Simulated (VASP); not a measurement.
# FePt (P4/mmm) in VASP: notebook

FePt is run at these levels: PBEsol; tasks: single point, relaxation of cell and atoms.

All numbers are computed with VASP 6.6.1; they aren't measurements. Logs are shortened: lines on timing, memory, paths and dates and some standing lists are left out, and cuts for length are marked.

## (1) The cell of the first run

The structure is tetragonal, space group P4/mmm (No. 123). Conventional cell: a = 2.642 Å, b = 2.642 Å, c = 3.858 Å, α = 90.00°, β = 90.00°, γ = 90.00°. Within 3.5 Å of Fe (site symmetry 4/mmm) lie 4 Fe at 2.64 Å and 8 Pt at 2.69 Å. Pt (site symmetry 4/mmm) has 4 Pt at 2.64 Å and 8 Fe at 2.69 Å within 3.5 Å.

## (2) Single point, PBEsol, collinear spin, ferromagnetic start

INCAR reads:

```
SYSTEM = FePt
ALGO = Normal ; EDIFF = 1E-6
ENCUT = 600 ; GGA = PS
GGA_COMPAT = .FALSE. ; ISIF = 2
ISMEAR = -1 ; ISPIN = 2
LASPH = .TRUE. ; LCHARG = .FALSE.
LMAXMIX = 4 ; LORBIT = 11
LREAL = .FALSE. ; LWAVE = .FALSE.
MAGMOM = 4.5 0 ; NBANDS = 20
NELM = 200 ; PREC = Accurate
SIGMA = 0.2
```

KPOINTS reads:

```
k-points
0
G
  4 4 3
  0 0 0
```

POSCAR reads:

```
FePt
1.0
    2.6422468582      0.0000000000      0.0000000000
    0.0000000000      2.6422468582      0.0000000000
    0.0000000000      0.0000000000      3.8576865133
Fe Pt
1 1
Direct
    0.0000000000      0.0000000000      0.0000000000
    0.5000000000      0.5000000000      0.5000000000
```

Potentials or basis: VASP PAW PBE potentials, release 64 (Fe, Pt).

Command:

```
$ cat potpaw_PBE.64/Fe/POTCAR potpaw_PBE.64/Pt/POTCAR > POTCAR
$ mpirun -np 1 vasp_std > vasp.out
```

OUTCAR:

```text
SYSTEM = FePt
   EDIFF = 1E-6
   ENCUT = 600
   GGA = PS
   ISIF = 2
   ISMEAR = -1
   ISPIN = 2
   LASPH = .TRUE.
   LORBIT = 11
   LREAL = .FALSE.
   NELM = 200
   PREC = Accurate

 ion  position               nearest neighbor table
   1  0.000  0.000  0.000-   2 2.69   2 2.69   2 2.69   2 2.69   2 2.69   2 2.69   2 2.69   2 2.69

   2  0.500  0.500  0.500-   1 2.69   1 2.69   1 2.69   1 2.69   1 2.69   1 2.69   1 2.69   1 2.69

  LATTYP: Found a simple tetragonal cell.
 ALAT       =     2.6422468582
 C/A-ratio  =     1.4600023088

  Lattice vectors:

 A1 = (   2.6422468582,   0.0000000000,   0.0000000000)
 A2 = (   0.0000000000,   2.6422468582,   0.0000000000)
 A3 = (   0.0000000000,   0.0000000000,   3.8576865133)

Analysis of symmetry for initial positions (statically):
=====================================================================
 Subroutine PRICEL returns:
 Original cell was already a primitive cell.

 Routine SETGRP: Setting up the symmetry group for a
 simple tetragonal supercell.

 Subroutine GETGRP returns: Found 16 space group operations
 (whereof 16 operations were pure point group operations)
 out of a pool of 16 trial point group operations.

The static configuration has the point symmetry D_4h.

Analysis of symmetry for dynamics (positions and initial velocities):
=====================================================================
 Subroutine PRICEL returns:
 Original cell was already a primitive cell.

 Routine SETGRP: Setting up the symmetry group for a
 simple tetragonal supercell.

 Subroutine GETGRP returns: Found 16 space group operations
 (whereof 16 operations were pure point group operations)
 out of a pool of 16 trial point group operations.

The dynamic configuration has the point symmetry D_4h.

Analysis of structural, dynamic, and magnetic symmetry:
=====================================================================
 Subroutine PRICEL returns:
 Original cell was already a primitive cell.

 Routine SETGRP: Setting up the symmetry group for a
 simple tetragonal supercell.

 Subroutine GETGRP returns: Found 16 space group operations
 (whereof 16 operations were pure point group operations)
 out of a pool of 16 trial point group operations.

The overall configuration has the point symmetry D_4h.

 Subroutine INISYM returns: Found 16 space group operations
 (whereof 16 operations are pure point group operations),
 and found     1 'primitive' translations

----------------------------------------------------------------------------------------

                                     Primitive cell

  volume of cell :      26.9323

  direct lattice vectors                    reciprocal lattice vectors
     2.642246858  0.000000000  0.000000000     0.378465773  0.000000000  0.000000000
     0.000000000  2.642246858  0.000000000     0.000000000  0.378465773  0.000000000
     0.000000000  0.000000000  3.857686513     0.000000000  0.000000000  0.259222722

  length of vectors
     2.642246858  2.642246858  3.857686513     0.378465773  0.378465773  0.259222722

  position of ions in fractional coordinates (direct lattice)
     0.000000000  0.000000000  0.000000000
     0.500000000  0.500000000  0.500000000

  ion indices of the primitive-cell ions
   primitive index   ion index
                 1           1
                 2           2

----------------------------------------------------------------------------------------

 KPOINTS: k-points

Automatic generation of k-mesh.
 Grid dimensions read from file:
 generate k-points for:    4    4    3

 Generating k-lattice:

  Cartesian coordinates                     Fractional coordinates (reciprocal lattice)
     0.094616443  0.000000000  0.000000000     0.250000000  0.000000000  0.000000000
     0.000000000  0.094616443  0.000000000     0.000000000  0.250000000  0.000000000
     0.000000000  0.000000000  0.086407574     0.000000000  0.000000000  0.333333333

  Length of vectors
     0.094616443  0.094616443  0.086407574

  Shift w.r.t. Gamma in fractional coordinates (k-lattice)
     0.000000000  0.000000000  0.000000000

 Subroutine IBZKPT returns following result:
 ===========================================

 Found     12 irreducible k-points:

 Following reciprocal coordinates:
            Coordinates               Weight
  0.000000  0.000000  0.000000      1.000000
  0.250000  0.000000  0.000000      4.000000
  0.500000  0.000000  0.000000      2.000000
  0.250000  0.250000  0.000000      4.000000
  0.500000  0.250000  0.000000      4.000000
  0.500000  0.500000  0.000000      1.000000
  0.000000  0.000000  0.333333      2.000000
  0.250000  0.000000  0.333333      8.000000
  0.500000  0.000000  0.333333      4.000000
  0.250000  0.250000  0.333333      8.000000
  0.500000  0.250000  0.333333      8.000000
  0.500000  0.500000  0.333333      2.000000
   k-points           NKPTS =     12   k-points in BZ     NKDIM =     12   number of bands    NBANDS=     20
   number of dos      NEDOS =    301   number of ions     NIONS =      2
   total plane-waves  NPLWV =  18432
   dimension x,y,z NGX =    24 NGY =   24 NGZ =   32
   dimension x,y,z NGXF=    48 NGYF=   48 NGZF=   64
   ions per type =               1   1
   NGX,Y,Z   is equivalent  to a cutoff of  15.10, 15.10, 13.79 a.u.
   NGXF,Y,Z  is equivalent  to a cutoff of  30.20, 30.20, 27.58 a.u.
 SYSTEM =  FePt
   PREC   = accura    normal or accurate (medium, high low for compatibility)
   ISTART =      0    job   : 0-new  1-cont  2-samecut
   ICHARG =      2    charge: 1-file 2-atom 10-const
   ISPIN  =      2    spin polarized calculation?
   LNONCOLLINEAR =      F non collinear calculations
   LSORBIT =      F    spin-orbit coupling
   LASPH  =      T    aspherical Exc in radial PAW
   ENCUT  =  600.0 eV  44.10 Ry    6.64 a.u.   5.28  5.28  7.70*2*pi/ulx,y,z
   NELM   =    200;   NELMIN=  2; NELMDL= -5     # of ELM steps
   EDIFF  = 0.1E-05   stopping-criterion for ELM
   LREAL  =      F    real-space projection
   EDIFFG = 0.1E-04   stopping-criterion for IOM
   NSW    =      0    number of steps for IOM
   IBRION =     -1    ionic relax: 0-MD 1-quasi-New 2-CG
   NFREE  =      0    steps in history (QN), initial steepest desc. (CG)
   ISIF   =      2    stress and relaxation
   ISYM   =      2    0-nonsym 1-usesym 2-fastsym
   POTIM  = 0.5000    time-step for ionic-motion
   TEBEG  =    0.0;   TEEND  =   0.0 temperature during run
   PSTRESS=    0.0 pullay stress
   NELECT =      18.0000    total number of electrons
   NUPDOWN=      -1.0000    fix difference up-down
   EMIN   =  10.00;   EMAX   =-10.00  energy-range for DOS
   EFERMI =   0.00;   METHOD = LEGACY
   ISMEAR =    -1;   SIGMA  =   0.20  broadening in eV -4-tet -1-fermi 0-gaus
   EFERMI_NEDOS =   21; number of points for ismear=-14 and -15
   IALGO  =     38    algorithm
   IMIX   =      4    mixing-type and parameters
     AMIX     =   0.40;   BMIX     =  1.00
     AMIX_MAG =   1.60;   BMIX_MAG =  1.00
  volume/ion in A,a.u.               =      13.47        90.87
  Fermi-wavevector in a.u.,A,eV,Ry     =   1.431334  2.704830 27.874501  2.048718
  Thomas-Fermi vector in A             =   2.551082
   LORBIT       =     11    0 simple, 1 ext, 2 COOP (PROOUT), +10 PAW based schemes
   GGA     = PS    functional components
   LHFCALC =     F    Hartree Fock is set to
   AEXX    =    0.0000 exact exchange contribution
   IVDW    =     0    specifies the selected vdW correction
   LEPSILON=     F    determine dielectric tensor
   LRPA    =     F    only Hartree local field effects (RPA)
 spin polarized calculation
  energy-cutoff  :      600.00
  volume of cell :       26.93
 maximum number of plane-waves:       932
 NGX is ok and might be reduce to    24

 number of electron      17.9999999 magnetization       2.9988248

 Free energy of the ion-electron system (eV)
  ---------------------------------------------------
  ext. energy  EPLUGINS =         0.00000000
  ---------------------------------------------------
  free energy    TOTEN  =       -16.48736628 eV

  energy without entropy =      -16.26973407  energy(sigma->0) =      -16.37855018

 E-fermi :   8.9826     XC(G=0): -13.3435

 val. band max:        8.9785873984   @ k =   0.2500   0.2500   0.0000
 cond. band min:       9.0027000191   @ k =   0.5000   0.0000   0.3333
 fundamental gap:      0.0241126207
 Fermi energy:         8.9826417922

 spin component 1

 k-point     1 :       0.0000    0.0000    0.0000
  band No.  band energies     occupation
      1      -1.0149      1.00000
      2       2.2955      1.00000
      3       2.3341      1.00000
      4       5.6391      1.00000
      5       5.6391      1.00000
      6       5.8339      1.00000
[... 12 lines left out ...]
     19      30.5232      0.00000
     20      31.0114      0.00000

 k-point     2 :       0.2500    0.0000    0.0000
  band No.  band energies     occupation
      1       0.5414      1.00000
      2       2.9288      1.00000
      3       3.7385      1.00000
      4       4.6722      1.00000
      5       6.0444      1.00000
      6       6.0982      1.00000
[... 12 lines left out ...]
     19      30.0485      0.00000
     20      33.4027      0.00000
[... 188 lines left out ...]
      2       3.5589      1.00000
      3       3.8047      1.00000
      4       4.8481      1.00000
      5       5.0713      1.00000
      6       6.0812      1.00000
[... 12 lines left out ...]
     19      27.8452      0.00000
     20      28.6145      0.00000

 k-point    12 :       0.5000    0.5000    0.3333
  band No.  band energies     occupation
      1       2.1104      1.00000
      2       3.5384      1.00000
      3       3.5384      1.00000
      4       4.1635      1.00000
      5       6.1600      1.00000
      6       6.1600      1.00000
[... 12 lines left out ...]
     19      31.0700      0.00000
     20      31.0700      0.00000
 Fermi energy:         8.9826417922

 spin component 2

 k-point     1 :       0.0000    0.0000    0.0000
  band No.  band energies     occupation
      1      -0.8740      1.00000
      2       2.5696      1.00000
      3       2.7268      1.00000
      4       6.5886      0.99999
      5       6.5886      0.99999
      6       7.8103      0.99716
[... 12 lines left out ...]
     19      30.6007      0.00000
     20      31.1675      0.00000

 k-point     2 :       0.2500    0.0000    0.0000
  band No.  band energies     occupation
      1       0.6887      1.00000
      2       3.2365      1.00000
      3       4.1713      1.00000
      4       4.9843      1.00000
      5       7.0096      0.99995
      6       7.2759      0.99980
[... 12 lines left out ...]
     19      30.1524      0.00000
     20      33.5563      0.00000
[... 189 lines left out ...]
      3       4.6784      1.00000
      4       5.1514      1.00000
      5       5.6680      1.00000
      6       7.9964      0.99284
[... 12 lines left out ...]
     19      28.1758      0.00000
     20      28.7757      0.00000

 k-point    12 :       0.5000    0.5000    0.3333
  band No.  band energies     occupation
      1       2.3085      1.00000
      2       3.9250      1.00000
      3       3.9250      1.00000
      4       5.4596      1.00000
      5       8.0136      0.99220
      6       8.0136      0.99219
[... 12 lines left out ...]
     19      31.4127      0.00000
     20      31.4127      0.00000

------------------------ aborting loop because EDIFF is reached ----------------------------------------

  FORCE on cell =-STRESS in cart. coord.  units (eV):
  Direction    XX          YY          ZZ          XY          YZ          ZX
  --------------------------------------------------------------------------------------
  -------------------------------------------------------------------------------------
  Total       -0.3840512     -0.3840512     -0.3538012      0.0000000      0.0000000     -0.0000000
  in kB      -22.8468338    -22.8468338    -21.0472866      0.0000000      0.0000000     -0.0000000
  external PRESSURE =     -22.2469847 kB  Pullay stress =       0.0000000 kB

 VOLUME and BASIS-vectors are now :
 -----------------------------------------------------------------------------
  energy-cutoff  :      600.00
  volume of cell :       26.93
      direct lattice vectors                 reciprocal lattice vectors
     2.642246858  0.000000000  0.000000000     0.378465773  0.000000000  0.000000000
     0.000000000  2.642246858  0.000000000     0.000000000  0.378465773  0.000000000
     0.000000000  0.000000000  3.857686513     0.000000000  0.000000000  0.259222722

 POSITION                                       TOTAL-FORCE (eV/Angst)
 -----------------------------------------------------------------------------------
      0.00000      0.00000      0.00000         0.000000      0.000000      0.000000
      1.32112      1.32112      1.92884         0.000000      0.000000      0.000000
 -----------------------------------------------------------------------------------
    total drift:                                0.000000      0.000000     -0.000000

  FREE ENERGIE OF THE ION-ELECTRON SYSTEM (eV)
  ---------------------------------------------------
  free  energy   TOTEN  =       -16.4873662833 eV

  energy  without entropy=      -16.2697340679  energy(sigma->0) =      -16.37855018

 total charge

# of ion       s       p       d       tot
------------------------------------------
    1        0.415   0.460   6.169   7.044
    2        0.733   0.694   8.060   9.486
--------------------------------------------------
tot          1.148   1.154  14.229  16.531

 magnetization (x)

# of ion       s       p       d       tot
------------------------------------------
    1       -0.004  -0.012   2.759   2.743
    2       -0.016  -0.071   0.320   0.232
--------------------------------------------------
tot         -0.020  -0.083   3.078   2.975
```

Wall time 24 s (1 thread of Intel Xeon 8259CL, shared host); peak memory 0.14 GiB.

What came out:

* Free energy: -16.4874 eV
* Pressure: -2.2 GPa
* Net moment: 3.00 μB per cell
* Site moments: Fe +2.74; Pt +0.23 μB
* Valence electrons inside the program's atomic spheres: Fe 7.04; Pt 9.49

Levels at points of the mesh, in eV from the Fermi level:
Spin up:
```tsv
k point	band 6	band 7	band 8	band 9	band 10	band 11	band 12	band 13	band 14	band 15
(0.00, 0.00, 0.00)	-3.15	-2.10	-1.80	-0.46	-0.37	-0.37	1.23	8.71	12.58	12.58
(0.50, 0.00, 0.00)	-3.35	-2.82	-2.36	-1.95	-1.61	0.51	2.43	9.84	9.99	11.68
(0.50, 0.50, 0.00)	-0.70	-0.59	-0.59	-0.48	0.86	1.91	1.91	8.46	10.37	10.70
```
Spin down:
```csv
k point,band 6,band 7,band 8,band 9,band 10,band 11
"(0.00, 0.00, 0.00)",-1.17,-0.62,0.14,1.42,1.67,1.67
"(0.50, 0.00, 0.00)",-1.47,-1.40,-1.09,0.53,0.80,2.67
"(0.50, 0.50, 0.00)",1.12,1.55,1.57,1.57,1.88,2.09
```

Caveat: the k points lie up to 0.59 Å⁻¹ apart; the PAW data sets were made with another functional, which shifts forces and pressure a little; spin-orbit coupling is left out, which moves the levels of the heavy elements.

(Continued in part 2 of 2.)
